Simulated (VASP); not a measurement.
TiPd:

```
Ti Pd
1.0
     3.18000    0.00000    0.00000
     0.00000    3.18000    0.00000
     0.00000    0.00000    3.18000
Ti Pd
1 1
Direct
  0.50000 0.50000 0.50000
  0.00000 0.00000 0.00000
```

| Item | Value |
| --- | --- |
| Program | VASP 6.6.1 |
| Task | relaxation of cell and atoms |
| Functional | PBEsol |
| Dispersion | D3(BJ) |
| Potentials or basis | VASP PAW PBE potentials, release 64 (Ti_sv, Pd) |
| Cutoff | 500 eV |
| k mesh | 9 × 9 × 9 |
| Occupations | fermi-dirac, width 0.1 eV |
| Spin | no spin polarisation |

At the start: pressure -13.0 GPa; volume 16.08 Å³/atom.

Where does the relaxation end?

Over 4 steps the energy falls by 56.9 meV/atom and the volume is 14.79 Å³/atom (-8.0 %); space group Pm-3m (No. 221, to 0.1 Å) before and after.

The path:
| step | energy change (eV) | largest force (eV/Å) | pressure (GPa) | volume (Å³) |
| --- | --- | --- | --- | --- |
| 1 | 0.0000 | 0.0000 | -12.99 | 32.16 |
| 2 | 0.1172 | 0.0000 | 26.37 | 26.46 |
| 3 | -0.1137 | 0.0000 | -0.42 | 29.63 |
| 4 | -0.1138 | 0.0000 | -0.07 | 29.57 |

Final structure:
```
CELL_PARAMETERS angstrom
3.09245 0.00000 0.00000
0.00000 3.09245 0.00000
0.00000 0.00000 3.09245
ATOMIC_POSITIONS crystal
Ti 0.50000 0.50000 0.50000
Pd 0.00000 0.00000 0.00000
```

Caveat: the PAW data sets were made with another functional, which shifts forces and pressure a little.

Timing: the PBEsol+D3(BJ) cell relaxation behind this (2 atoms in its input) took 79 s of wall time on one MPI rank of Intel Xeon 8259CL. The command was `mpirun -np 1 vasp_std > vasp.out`. The host was shared with other jobs, which can slow a run.
